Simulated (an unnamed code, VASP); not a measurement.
Two plane-wave programs on InSbTe3

The input INCAR:

```
SYSTEM = InSbTe3
ALGO = Normal ; EDIFF = 1E-7
EDIFFG = -0.01 ; ENCUT = 600
GGA = PE ; IBRION = 2
ISIF = 3 ; ISMEAR = 0
LASPH = .True. ; LCHARG = .False.
LREAL = .False. ; LWAVE = .False.
NELM = 60 ; NSW = 100
PREC = Accurate ; SIGMA = 0.1
```

File KPOINTS:

```
k-points
0
Gamma
  6 6 8
  0 0 0
```

POSCAR

```
InSbTe3
1.0
    6.4732870600      0.0000000000      0.0000000000
   -3.2366435300      5.6060310400      0.0000000000
    0.0000000000      0.0000000000      5.5338845921
In Sb Te
1 1 3
Direct
    0.0000000000      0.0000000000      0.5000000000
    0.0000000000      0.0000000000      0.0000000000
    0.5000000000      0.0000000000      0.5000000000
    0.0000000000      0.5000000000      0.5000000000
    0.5000000000      0.5000000000      0.5000000000
```

Input for the unnamed code:

```yaml
crystal:
  lattice:
    - [6.47328706, 0.0, 0.0]
    - [-3.23664353, 5.60603104, 0.0]
    - [0.0, 0.0, 5.5338845921]
  atoms:
    - { symbol: In, position: [0.0, 0.0, 0.5] }
    - { symbol: Sb, position: [0.0, 0.0, 0.0] }
    - { symbol: Te, position: [0.5, 0.0, 0.5] }
    - { symbol: Te, position: [0.0, 0.5, 0.5] }
    - { symbol: Te, position: [0.5, 0.5, 0.5] }
basis:
  ecutwfc: 420
kpoints:
  mp_grid: { grid: [6, 6, 8] }
hamiltonian:
  xc: pbe
scf:
  occupations: { method: gaussian, width: 0.1 }
output:
  forces: true
  stress: true
  eigenvalues: true
  write_density: true
  write_potential: true
  elf: true
  volumetric_format: npy
relax:
  adjacent_minimum: "off"
  f_tol: 0.01
  max_steps: 80
  cell: { stress_tol: 0.05 }
```

Alike in both runs: task relaxation of cell and atoms; functional PBE; k mesh 6 × 6 × 8; occupations gaussian, width 0.1 eV; no spin polarisation.

|  | VASP | unnamed code |
| --- | --- | --- |
| version | VASP 6.6.1 | unnamed code |
| potentials or method | VASP PAW PBE potentials, release 64 (In_d, Sb, Te) | scalar-relativistic, plane waves, PAW |
| plane-wave cutoff (eV) | 600 | 420 |
| valence electrons in the cell | 36 | 76 |

|  | VASP | unnamed code | unnamed code less VASP |
| --- | --- | --- | --- |
| gap on the k mesh at the Fermi level, each at its own relaxed structure (eV) | none | none | - |
| relaxed volume (Å³/atom) | 40.47 | 40.50 | +0.032 |
| relaxed length of the cell vector where the two differ most in proportion (Å) | 5.642 | 5.644 | +0.0019 |

A gap of «none» marks a metal or a gap that the smearing closes. VASP's potentials hold 36 valence electrons a cell and the unnamed code's 76, so a difference there can come from the potentials and not from the codes.

Spin-orbit coupling is off throughout.

Time and hardware:

- unnamed code: 153 s of wall time on 1 thread of an Intel Xeon at 2.5 GHz (Skylake/Cascade Lake), started by `dft run input.yaml --threads 1 --pin off --max-ram 2560MiB --backend cpu --events-out ev --progress --plain --runs-dir out`.

Each time is that of a single run on a host shared with other jobs, which can slow it. The unnamed code's time covers its whole relaxation, of 4 steps. The unnamed code was a development build. These times show the scale of the cost.
